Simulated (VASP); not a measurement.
# B17HN18 (a cell with a defect) in VASP: a series of runs

The runs below take B17HN18 (a cell with a defect) through relaxation of the atoms, with PBE.

All numbers are computed with VASP 6.6.1; they aren't measurements. Logs are shortened: lines on timing, memory, paths and dates and some standing lists are left out, and cuts for length are marked.

### Step 1. The cell of the first run

The cell holds a defect, 36 atoms: a = 7.465 Å, b = 7.465 Å, c = 6.495 Å, α = 90.00°, β = 90.00°, γ = 120.00°.

### Step 2. Relaxation of the atoms, PBE, collinear spin

Contents of INCAR:

```
PREC = Accurate
ENCUT = 520
EDIFF = 1E-7
ISMEAR = 0
SIGMA = 0.01
LREAL = Auto
LASPH = True
NELM = 200
ALGO = Normal
ISIF = 2
LWAVE = False
LCHARG = False
ISPIN = 2
MAGMOM = 0 0 0 0.01 0 0 0 0 0 0 0 0 0 0 0 0 0 0.04 0.01 0.09 0.01 0.02 0.02 0.02 0.01 0.35 0.02 0.05 0.01 0.05 0.01 0.35 0 0.08 0.01 0
LORBIT = 11
NUPDOWN = 2.0
GGA = PE
IBRION = 2
NSW = 100
EDIFFG = -0.03
GGA_COMPAT = False
NELMIN = 4
ISYM = -1
```

Contents of KPOINTS:

```
explicit points
1
Reciprocal
  0.25000000   0.25000000   0.25000000 1
```

Contents of POSCAR:

```
B17HN18
1.0
    7.4650312800      0.0000000000      0.0000000000
   -3.7325156400      6.4649067300      0.0000000000
    0.0000000000      0.0000000000      6.4954828800
B N H
17 18 1
Direct
    0.1111111100      0.2222222200      0.2500000000
    0.2222222200      0.1111111100      0.7500000000
    0.1111111100      0.5555555600      0.2500000000
    0.2222222200      0.4444444400      0.7500000000
    0.1111111100      0.8888888900      0.2500000000
    0.2222222200      0.7777777800      0.7500000000
    0.4444444400      0.2222222200      0.2500000000
    0.5555555600      0.1111111100      0.7500000000
    0.4444444400      0.5555555600      0.2500000000
    0.4444444400      0.8888888900      0.2500000000
    0.5555555600      0.7777777800      0.7500000000
    0.7777777800      0.2222222200      0.2500000000
    0.8888888900      0.1111111100      0.7500000000
    0.7777777800      0.5555555600      0.2500000000
    0.8888888900      0.4444444400      0.7500000000
    0.7777777800      0.8888888900      0.2500000000
    0.8888888900      0.7777777800      0.7500000000
    0.1111111100      0.2222222200      0.7500000000
    0.2222222200      0.1111111100      0.2500000000
    0.1111111100      0.5555555600      0.7500000000
    0.2222222200      0.4444444400      0.2500000000
    0.1111111100      0.8888888900      0.7500000000
    0.2222222200      0.7777777800      0.2500000000
    0.4444444400      0.2222222200      0.7500000000
    0.5555555600      0.1111111100      0.2500000000
    0.4444444400      0.5555555600      0.7500000000
    0.5555555600      0.4444444400      0.2500000000
    0.4444444400      0.8888888900      0.7500000000
    0.5555555600      0.7777777800      0.2500000000
    0.7777777800      0.2222222200      0.7500000000
    0.8888888900      0.1111111100      0.2500000000
    0.7777777800      0.5555555600      0.7500000000
    0.8888888900      0.4444444400      0.2500000000
    0.7777777800      0.8888888900      0.7500000000
    0.8888888900      0.7777777800      0.2500000000
    0.5233420000      0.3800170000      0.7500000000
```

Potentials or basis: VASP PAW PBE potentials, release 64 (B, N, H).

Launch:

```
cat potpaw_PBE.64/B/POTCAR potpaw_PBE.64/N/POTCAR potpaw_PBE.64/H/POTCAR > POTCAR
mpirun -np 1 vasp_std > vasp.out
```

OUTCAR:

```text
PREC = Accurate
   ENCUT = 520
   EDIFF = 1E-7
   ISMEAR = 0
   LREAL = Auto
   LASPH = True
   NELM = 200
   ISIF = 2
   ISPIN = 2
   LORBIT = 11
   NUPDOWN = 2.0
   GGA = PE
   IBRION = 2
   NSW = 100
   EDIFFG = -0.03
   NELMIN = 4
   ISYM = -1

 ion  position               nearest neighbor table
   1  0.111  0.222  0.250-  19 1.44  31 1.44  21 1.44
   2  0.222  0.111  0.750-  18 1.44  24 1.44  22 1.44
   3  0.111  0.556  0.250-  33 1.44  23 1.44  21 1.44
   4  0.222  0.444  0.750-  26 1.44  18 1.44  20 1.44
   5  0.111  0.889  0.250-  23 1.44  35 1.44  19 1.44
   6  0.222  0.778  0.750-  22 1.44  28 1.44  20 1.44
[... 17 lines left out ...]
  24  0.444  0.222  0.750-  36 1.02   2 1.44   8 1.44
  25  0.556  0.111  0.250-  12 1.44  10 1.44   7 1.44
  26  0.444  0.556  0.750-   4 1.44  11 1.44
  27  0.556  0.444  0.250-  14 1.44   7 1.44   9 1.44
  28  0.444  0.889  0.750-   6 1.44   8 1.44  11 1.44
  29  0.556  0.778  0.250-  16 1.44   9 1.44  10 1.44
  30  0.778  0.222  0.750-  13 1.44   8 1.44  15 1.44
  31  0.889  0.111  0.250-  12 1.44   1 1.44  16 1.44
  32  0.778  0.556  0.750-  17 1.44  15 1.44
  33  0.889  0.444  0.250-   3 1.44  12 1.44  14 1.44
  34  0.778  0.889  0.750-  17 1.44  11 1.44  13 1.44
  35  0.889  0.778  0.250-  16 1.44   5 1.44  14 1.44
  36  0.523  0.380  0.750-  24 1.02

IMPORTANT INFORMATION: All symmetrisations will be switched off!
NOSYMM: (Re-)initialisation of all symmetry stuff for point group C_1.

----------------------------------------------------------------------------------------

                                     Primitive cell

  volume of cell :     313.4768

  direct lattice vectors                    reciprocal lattice vectors
     7.465031280  0.000000000  0.000000000     0.133957912  0.077340636  0.000000000
    -3.732515640  6.464906730  0.000000000     0.000000000  0.154681273  0.000000000
     0.000000000  0.000000000  6.495482880     0.000000000  0.000000000  0.153953142

  length of vectors
     7.465031280  7.465031281  6.495482880     0.154681273  0.154681273  0.153953142

  position of ions in fractional coordinates (direct lattice)
     0.111111110  0.222222220  0.250000000
     0.222222220  0.111111110  0.750000000
     0.111111110  0.555555560  0.250000000
     0.222222220  0.444444440  0.750000000
     0.111111110  0.888888890  0.250000000
     0.222222220  0.777777780  0.750000000
[... 28 lines left out ...]
     0.888888890  0.777777780  0.250000000
     0.523342000  0.380017000  0.750000000

  ion indices of the primitive-cell ions
   primitive index   ion index
                 1           1
                 2           2
                 3           3
                 4           4
                 5           5
                 6           6
[... 28 lines left out ...]
                35          35
                36          36

----------------------------------------------------------------------------------------

 KPOINTS: explicit points

Read explicit list of k-points.

 Found      1 k-points:

 Following reciprocal coordinates:
            Coordinates               Weight
  0.250000  0.250000  0.250000      1.000000
   k-points           NKPTS =      1   k-points in BZ     NKDIM =      1   number of bands    NBANDS=     91
   number of dos      NEDOS =    301   number of ions     NIONS =     36
   total plane-waves  NPLWV = 150528
   dimension x,y,z NGX =    56 NGY =   56 NGZ =   48
   dimension x,y,z NGXF=   112 NGYF=  112 NGZF=   96
   ions per type =              17  18   1
   NGX,Y,Z   is equivalent  to a cutoff of  12.47, 12.47, 12.29 a.u.
   NGXF,Y,Z  is equivalent  to a cutoff of  24.94, 24.94, 24.57 a.u.
 SYSTEM =  unknown system
   PREC   = accura    normal or accurate (medium, high low for compatibility)
   ISTART =      0    job   : 0-new  1-cont  2-samecut
   ICHARG =      2    charge: 1-file 2-atom 10-const
   ISPIN  =      2    spin polarized calculation?
   LNONCOLLINEAR =      F non collinear calculations
   LSORBIT =      F    spin-orbit coupling
   LASPH  =      T    aspherical Exc in radial PAW
   ENCUT  =  520.0 eV  38.22 Ry    6.18 a.u.  13.88 13.88 12.08*2*pi/ulx,y,z
   NELM   =    200;   NELMIN=  4; NELMDL= -5     # of ELM steps
   EDIFF  = 0.1E-06   stopping-criterion for ELM
   LREAL  =      T    real-space projection
   EDIFFG = -.3E-01   stopping-criterion for IOM
   NSW    =    100    number of steps for IOM
   IBRION =      2    ionic relax: 0-MD 1-quasi-New 2-CG
   NFREE  =      1    steps in history (QN), initial steepest desc. (CG)
   ISIF   =      2    stress and relaxation
   ISYM   =     -1    0-nonsym 1-usesym 2-fastsym
   POTIM  = 0.5000    time-step for ionic-motion
   TEBEG  =    0.0;   TEEND  =   0.0 temperature during run
   PSTRESS=    0.0 pullay stress
   NELECT =     142.0000    total number of electrons
   NUPDOWN=       2.0000    fix difference up-down
   EMIN   =  10.00;   EMAX   =-10.00  energy-range for DOS
   EFERMI =   0.00;   METHOD = LEGACY
   ISMEAR =     0;   SIGMA  =   0.01  broadening in eV -4-tet -1-fermi 0-gaus
   EFERMI_NEDOS =   21; number of points for ismear=-14 and -15
   IALGO  =     38    algorithm
   IMIX   =      4    mixing-type and parameters
     AMIX     =   0.40;   BMIX     =  1.00
     AMIX_MAG =   1.60;   BMIX_MAG =  1.00
  volume/ion in A,a.u.               =       8.71        58.76
  Fermi-wavevector in a.u.,A,eV,Ry     =   1.257291  2.375936 21.507829  1.580781
  Thomas-Fermi vector in A             =   2.390957
   LORBIT       =     11    0 simple, 1 ext, 2 COOP (PROOUT), +10 PAW based schemes
   GGA     = PE    functional components
   LHFCALC =     F    Hartree Fock is set to
   AEXX    =    0.0000 exact exchange contribution
   IVDW    =     0    specifies the selected vdW correction
   LEPSILON=     F    determine dielectric tensor
   LRPA    =     F    only Hartree local field effects (RPA)
 conjugate gradient relaxation of ions
 spin polarized calculation
 Gauss-broadening in eV      SIGMA  =   0.01
  energy-cutoff  :      520.00
  volume of cell :      313.48
 maximum number of plane-waves:      8452
 NGX is ok and might be reduce to    56

--------------------------------------- Ionic step        1  -------------------------------------------

 number of electron     142.0000001 magnetization       1.9999987

 Free energy of the ion-electron system (eV)
  ---------------------------------------------------
  ext. energy  EPLUGINS =         0.00000000
  ---------------------------------------------------
  free energy    TOTEN  =      -305.36116073 eV

  energy without entropy =     -305.36116071  energy(sigma->0) =     -305.36116072

------------------------ aborting loop because EDIFF is reached ----------------------------------------

  FORCE on cell =-STRESS in cart. coord.  units (eV):
  Direction    XX          YY          ZZ          XY          YZ          ZX
  --------------------------------------------------------------------------------------
  -------------------------------------------------------------------------------------
  Total       18.9561892     29.3296987      5.8507796      3.3552522     -0.0924575     -0.1454449
  in kB       96.8849410    149.9038702     29.9032906     17.1486687     -0.4725494     -0.7433676
  external PRESSURE =      92.2307006 kB  Pullay stress =       0.0000000 kB
[... 191 lines left out ...]
  FREE ENERGIE OF THE ION-ELECTRON SYSTEM (eV)
  ---------------------------------------------------
  free  energy   TOTEN  =      -305.5684804297 eV

  energy  without entropy=     -305.5684804297  energy(sigma->0) =     -305.56848043

[... ionic steps 4 to 81 ...]

--------------------------------------- Ionic step       82  -------------------------------------------

 number of electron     142.0000001 magnetization       2.0000000

------------------------ aborting loop because EDIFF is reached ----------------------------------------

  FORCE on cell =-STRESS in cart. coord.  units (eV):
  Direction    XX          YY          ZZ          XY          YZ          ZX
  --------------------------------------------------------------------------------------
  -------------------------------------------------------------------------------------
  Total       21.7678129     32.3218796      5.8162452      2.6297127     -0.2668807     -0.2579465
  in kB      111.2551285    165.1968847     29.7267858     13.4404419     -1.3640255     -1.3183625
  external PRESSURE =     102.0595997 kB  Pullay stress =       0.0000000 kB
[... 125 lines left out ...]
  energy  without entropy=     -305.6949079895  energy(sigma->0) =     -305.69490799

--------------------------------------- Ionic step       84  -------------------------------------------

 number of electron     142.0000001 magnetization       2.0000000

 Free energy of the ion-electron system (eV)
  ---------------------------------------------------
  ext. energy  EPLUGINS =         0.00000000
  ---------------------------------------------------
  free energy    TOTEN  =      -305.69508312 eV

  energy without entropy =     -305.69508312  energy(sigma->0) =     -305.69508312

 E-fermi :   2.3515     XC(G=0): -10.1686

 val. band max:        2.3065949922   @ k =   0.2500   0.2500   0.2500
 cond. band min:       2.4914545771   @ k =   0.2500   0.2500   0.2500
 fundamental gap:      0.1848595849
 Fermi energy:         2.4401773766

 spin component 1

 k-point     1 :       0.2500    0.2500    0.2500
  band No.  band energies     occupation
      1     -15.2367      1.00000
      2     -14.9685      1.00000
      3     -14.7515      1.00000
      4     -14.6680      1.00000
      5     -14.5276      1.00000
      6     -14.1895      1.00000
[... 75 lines left out ...]
     82       9.1519      0.00000
     83       9.3023      0.00000
 Fermi energy:         2.3515339547

 spin component 2

 k-point     1 :       0.2500    0.2500    0.2500
  band No.  band energies     occupation
      1     -15.2008      1.00000
      2     -14.8717      1.00000
      3     -14.7016      1.00000
      4     -14.6381      1.00000
      5     -14.4194      1.00000
      6     -14.0038      1.00000
[... 75 lines left out ...]
     82       9.1918      0.00000
     83       9.3577      0.00000
 [bands above 83 left out]

------------------------ aborting loop because EDIFF is reached ----------------------------------------

  FORCE on cell =-STRESS in cart. coord.  units (eV):
  Direction    XX          YY          ZZ          XY          YZ          ZX
  --------------------------------------------------------------------------------------
  -------------------------------------------------------------------------------------
  Total       21.7201972     32.2648677      5.8190612      2.6767200     -0.2664049     -0.2585661
  in kB      111.0117651    164.9054970     29.7411780     13.6806961     -1.3615936     -1.3215296
  external PRESSURE =     101.8861467 kB  Pullay stress =       0.0000000 kB
[... 51 lines left out ...]
  FREE ENERGIE OF THE ION-ELECTRON SYSTEM (eV)
  ---------------------------------------------------
  free  energy   TOTEN  =      -305.6950831242 eV

  energy  without entropy=     -305.6950831242  energy(sigma->0) =     -305.69508312

 reached required accuracy - stopping structural energy minimisation

 total charge

# of ion       s       p       d       tot
------------------------------------------
    1        0.757   1.451   0.000   2.208
    2        0.767   1.490   0.000   2.257
    3        0.757   1.449   0.000   2.206
    4        0.761   1.462   0.000   2.222
    5        0.757   1.450   0.000   2.207
    6        0.759   1.451   0.000   2.210
[... 28 lines left out ...]
   35        1.232   2.807   0.000   4.039
   36        0.598   0.102   0.000   0.699
--------------------------------------------------
tot         35.790  74.951   0.000 110.741

 magnetization (x)

# of ion       s       p       d       tot
------------------------------------------
    1       -0.000  -0.002   0.000  -0.002
    2        0.000  -0.001   0.000  -0.001
    3       -0.000  -0.002   0.000  -0.002
    4        0.001   0.006   0.000   0.007
    5       -0.000  -0.002   0.000  -0.003
    6       -0.001   0.001   0.000  -0.000
[... 28 lines left out ...]
   35        0.000   0.013   0.000   0.013
   36       -0.001   0.003   0.000   0.002
--------------------------------------------------
tot          0.067   1.397   0.000   1.464
```

Wall time 68 min (1 thread of Intel Xeon 6975P-C (Granite Rapids), shared host); peak memory 0.53 GiB.

Results:

- Free energy: -305.6951 eV
- Energy gained by relaxing: 9.3 meV/atom
- Ionic steps: 84
- Pressure after relaxing: 10.2 GPa
- Largest force after relaxing: 0.029 eV/Å
- Net moment: 2.00 μB per cell
- Site moments: B -0.00, +0.01, +0.00, -0.01 (each value once); N +0.05, +0.01, +0.11, +0.03, +0.02, +0.04, +0.46, +0.06, +0.45, +0.00 (each value once); H +0.00 μB
- Valence electrons inside the program's atomic spheres: B 2.21, 2.26, 2.22, 2.20, 2.25 (each value once); N 4.04, 4.00, 4.05, 4.03, 4.07, 3.87, 3.86, 4.02 (each value once); H 0.70

Forces in eV/Å, atoms in the order of the input:
```
B   -0.003 -0.007  0.000
B   -0.020  0.020 -0.008
B    0.005 -0.002  0.008
B   -0.001 -0.014 -0.008
B    0.005  0.011  0.002
B    0.004  0.004  0.002
B   -0.002  0.001 -0.012
B   -0.014  0.019 -0.004
B    0.003 -0.007  0.003
B   -0.005 -0.001  0.009
B   -0.010  0.002 -0.010
B    0.014 -0.008 -0.001
B   -0.003  0.009  0.001
B   -0.003 -0.008 -0.006
B   -0.016  0.007  0.020
B    0.007  0.011  0.008
B   -0.006 -0.012  0.015
N   -0.008 -0.002 -0.011
N    0.007 -0.005 -0.004
N    0.014 -0.007  0.001
N    0.007  0.005 -0.006
N   -0.006  0.003 -0.005
N    0.006 -0.003  0.005
N    0.015 -0.006 -0.004
N    0.003 -0.003 -0.006
N   -0.002  0.013 -0.010
N    0.002  0.006 -0.004
N    0.011  0.006 -0.006
N   -0.002 -0.010  0.004
N   -0.018  0.003 -0.006
N   -0.002 -0.002  0.005
N    0.000 -0.007  0.012
N   -0.003  0.000  0.007
N    0.013 -0.005 -0.009
N    0.000 -0.011  0.013
H    0.007 -0.001  0.003
```

The path:
| step | energy change (eV) | largest force (eV/Å) | pressure (GPa) |
| --- | --- | --- | --- |
| 1 | 0.0000 | 3.1281 | 9.22 |
| 4 | -0.2505 | 1.1863 | 10.53 |
| 7 | -0.2894 | 0.3477 | 10.45 |
| 10 | -0.2960 | 0.1468 | 10.53 |
| 13 | -0.2980 | 0.1029 | 10.51 |
| 16 | -0.2993 | 0.0433 | 10.47 |
| 19 | -0.2998 | 0.0867 | 10.46 |
| 22 | -0.3008 | 0.1142 | 10.44 |
| 25 | -0.3011 | 0.1420 | 10.44 |
| 28 | -0.3029 | 0.1135 | 10.45 |
| 31 | -0.3052 | 0.1494 | 10.45 |
| 34 | -0.3073 | 0.1535 | 10.44 |
| 37 | -0.3106 | 0.1226 | 10.41 |
| 40 | -0.3136 | 0.1005 | 10.35 |
| 43 | -0.3150 | 0.1074 | 10.32 |
| 46 | -0.3171 | 0.0714 | 10.29 |
| 49 | -0.3188 | 0.0646 | 10.31 |
| 52 | -0.3201 | 0.0653 | 10.34 |
| 55 | -0.3213 | 0.0613 | 10.32 |
| 58 | -0.3238 | 0.1308 | 10.24 |
| 61 | -0.3259 | 0.0683 | 10.21 |
| 64 | -0.3280 | 0.0693 | 10.27 |
| 67 | -0.3288 | 0.0764 | 10.27 |
| 70 | -0.3302 | 0.0547 | 10.23 |
| 73 | -0.3311 | 0.0652 | 10.20 |
| 76 | -0.3321 | 0.0664 | 10.19 |
| 79 | -0.3330 | 0.0559 | 10.20 |
| 82 | -0.3337 | 0.0404 | 10.21 |
| 84 | -0.3339 | 0.0294 | 10.19 |

Final structure:
```
B N H
1.0
     7.46503    0.00000    0.00000
    -3.73252    6.46491    0.00000
     0.00000    0.00000    6.49548
B N H
17 18 1
Cartesian
  0.1163 1.3728 1.6251
  1.1333 0.7750 4.8301
  -1.1278 3.5251 1.6242
  -0.0946 2.9353 4.9179
  -2.3735 5.6825 1.6160
  -1.3600 5.0931 4.8700
  2.6032 1.3736 1.6324
  3.6093 0.7725 4.8276
  1.3615 3.5264 1.6252
  0.1176 5.6821 1.6230
  1.1383 5.0960 4.9246
  5.0918 1.3732 1.6218
  6.1033 0.8034 4.8536
  3.8477 3.5258 1.6214
  4.8401 2.9446 4.8705
  2.6037 5.6809 1.6183
  3.6181 5.1017 4.8744
  -0.1086 1.4970 4.8601
  1.3546 0.6557 1.6229
  -1.3566 3.6498 4.8811
  0.1115 2.8103 1.6344
  -2.5979 5.8061 4.8480
  -1.1321 4.9660 1.6183
  2.3726 1.4270 4.7813
  3.8437 0.6565 1.6237
  1.0666 3.7142 5.0398
  2.5999 2.8108 1.6388
  -0.1103 5.8037 4.8714
  1.3566 4.9672 1.6283
  4.8585 1.5052 4.8459
  6.3318 0.6557 1.6171
  3.6367 3.6950 4.9161
  5.0886 2.8111 1.6213
  2.3818 5.8292 4.8747
  3.8444 4.9665 1.6112
  2.4154 2.4608 4.8081
```

Caveat: the total moment is fixed, so each spin has its own Fermi level and the state may be an excited one.

(Continued in part 2 of 2.)
